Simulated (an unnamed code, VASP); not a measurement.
## Two plane-wave programs on Sb2As3

```
Sb As
1.0
     3.57978    2.06679    6.29162
    -3.57978    2.06679    6.29162
     0.00000   -4.13357    6.29162
Sb As
4 6
Direct
  0.86215 0.86215 0.86215
  0.63785 0.63785 0.63785
  0.13785 0.13785 0.13785
  0.36215 0.36215 0.36215
  0.01169 0.48831 0.75000
  0.75000 0.01169 0.48831
  0.48831 0.75000 0.01169
  0.98831 0.51169 0.25000
  0.25000 0.98831 0.51169
  0.51169 0.25000 0.98831
```

Alike in both runs: functional PBE; k mesh 3 × 3 × 3; occupations gaussian, width 0.1 eV; no spin polarisation.

The unnamed code relaxed the structure, and its values are those at the end. VASP's run is a single point on that final structure, the one shown.

|  | VASP | unnamed code |
| --- | --- | --- |
| version | VASP 6.6.1 | unnamed code |
| potentials or method | VASP PAW PBE potentials, release 64 (Sb, As) | scalar-relativistic, plane waves, PAW |
| plane-wave cutoff (eV) | 520 | 420 |
| valence electrons in the cell | 50 | 150 |

```tsv
	VASP	unnamed code	unnamed code less VASP
gap on the k mesh at the Fermi level (eV)	none	none	-
pressure (GPa)	0.1	0.0	-0.04
rms of the force components (eV/Å)	0.012	0.008	-0.0044
```

A gap of «none» marks a metal or a gap that the smearing closes. The functional is the same, so the differences come from potentials, cutoffs and numerics. VASP's potentials hold 50 valence electrons a cell and the unnamed code's 150, so a difference there can come from the potentials and not from the codes.

Spin-orbit coupling is off throughout.

Run times:

|  | unnamed code | VASP |
| --- | --- | --- |
| wall time | 107 s | not given |
| run on | 1 thread | 1 core |
| processor | Intel Xeon Platinum 8259CL (Skylake/Cascade Lake) | virtual AMD Turin |
| launch command | `dft run input.yaml --threads 1 --pin off --max-ram 2560MiB --backend cpu --events-out ev --progress --plain --runs-dir out` | `mpirun -np 1 vasp_std > vasp.out` |

Each time is that of a single run on a host shared with other jobs, which can slow it. The unnamed code's time covers its whole relaxation, of 7 steps. The unnamed code was a development build.
